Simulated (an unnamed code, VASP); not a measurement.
**One calculation of Hf2Ti2Ge3, two programs**

```xyz
7
Lattice="3.0995 0.0723 -0.0301 0.1687 3.7024 -0.0623 -0.0488 1.4800 10.8912" Properties=species:S:1:pos:R:3 pbc="T T T"
Hf    1.3369    1.8277    1.5694
Hf    1.8825    3.4270    9.2294
Ti    2.4559    3.5731    6.1463
Ti    0.7635    1.6816    4.6525
Ge    0.7552    1.6836    7.4411
Ge    2.4643    3.5712    3.3577
Ge    0.0000    0.0000    0.0000
```

Change from the starting cell: the structure that the rattled cell fell into.

Alike in both runs: functional PBE; k mesh 10 × 8 × 4; occupations gaussian, width 0.1 eV; no spin polarisation.

The unnamed code relaxed the structure, and its values are those at the end. VASP's run is a single point on that final structure, the one shown.

|  | VASP | unnamed code |
| --- | --- | --- |
| version | VASP 6.6.1 | unnamed code |
| potentials or method | VASP PAW PBE potentials, release 64 (Hf_pv, Ti_sv, Ge_d) | scalar-relativistic, plane waves, PAW |
| plane-wave cutoff (eV) | 620 | 420 |
| valence electrons in the cell | 86 | 118 |

The unnamed code gave:

```
gap on the k mesh at the Fermi level (eV) : none
pressure (GPa)                            : 0.0
rms of the force components (eV/Å)        : 0.002
```

**Question.** What did VASP give for the same quantities?

**Answer.** gap on the k mesh at the Fermi level (eV): none; pressure (GPa): -0.2; rms of the force components (eV/Å): 0.006.

A gap of «none» marks a metal or a gap that the smearing closes. VASP's potentials hold 86 valence electrons a cell and the unnamed code's 118, so a difference there can come from the potentials and not from the codes.

Spin-orbit coupling is off throughout.

Time and hardware:

|  | unnamed code | VASP |
| --- | --- | --- |
| wall time | 12 min | not given |
| run on | 1 thread | 4 cores (one MPI rank each) |
| processor | Intel Xeon Platinum 8488C (Sapphire Rapids) | AMD EPYC 9R45 (Zen 5) |
| launch command | `dft run input.yaml --threads 1 --pin off --max-ram 2560MiB --backend cpu --events-out ev --progress --plain --runs-dir out` | `mpirun -np 4 vasp_std > vasp.out` |

Each run was timed once on a host shared with other jobs, which can slow it. The unnamed code's time covers its whole relaxation, of 12 steps. The unnamed code was a development build.
